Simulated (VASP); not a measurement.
Here is a VASP 6.6.1 calculation.

The input INCAR:

```
SYSTEM = Pd
PREC = Accurate
ENCUT = 520
EDIFF = 1E-6
ISMEAR = 0
SIGMA = 0.1
LREAL = .FALSE.
LASPH = .TRUE.
NELM = 150
ALGO = Normal
ISIF = 2
LWAVE = .FALSE.
LCHARG = .TRUE.
ISPIN = 2
MAGMOM = 0.41 0.41
LORBIT = 11
LMAXMIX = 4
GGA = PE
LELF = .TRUE.
LVHAR = .TRUE.
NBANDS = 21
```

Contents of KPOINTS:

```
Automatic mesh
0
G
  18 18 10
  0 0 0
```

File POSCAR:

```
Pd
1.0
    2.8635676769      0.0000000000      0.0000000000
   -1.4317838384      2.4799223536      0.0000000000
    0.0000000000      0.0000000000      4.7791851884
Pd
2
Direct
    0.6666666667      0.3333333333      0.7500000000
    0.3333333333      0.6666666667      0.2500000000
```

Potentials or basis: VASP PAW PBE potentials, release 64 (Pd).

Launch:

```sh
$ cat potpaw_PBE.64/Pd/POTCAR > POTCAR
$ mpirun -np 1 vasp_std > vasp.out
```

Task: Predict the site moments.

Result: Pd +0.39 μB.

Task: Estimate the net moment.

Result: 0.77 μB per cell.

Task: Predict the pressure.

Result: -12.2 GPa.

Caveat: the cell stands under tension.

The PBE single point behind this (2 atoms in its input) took 2.9 min (wall time) on one MPI rank of Intel Xeon Platinum 8259CL (Skylake/Cascade Lake). The host was shared with other jobs, which can slow a run.
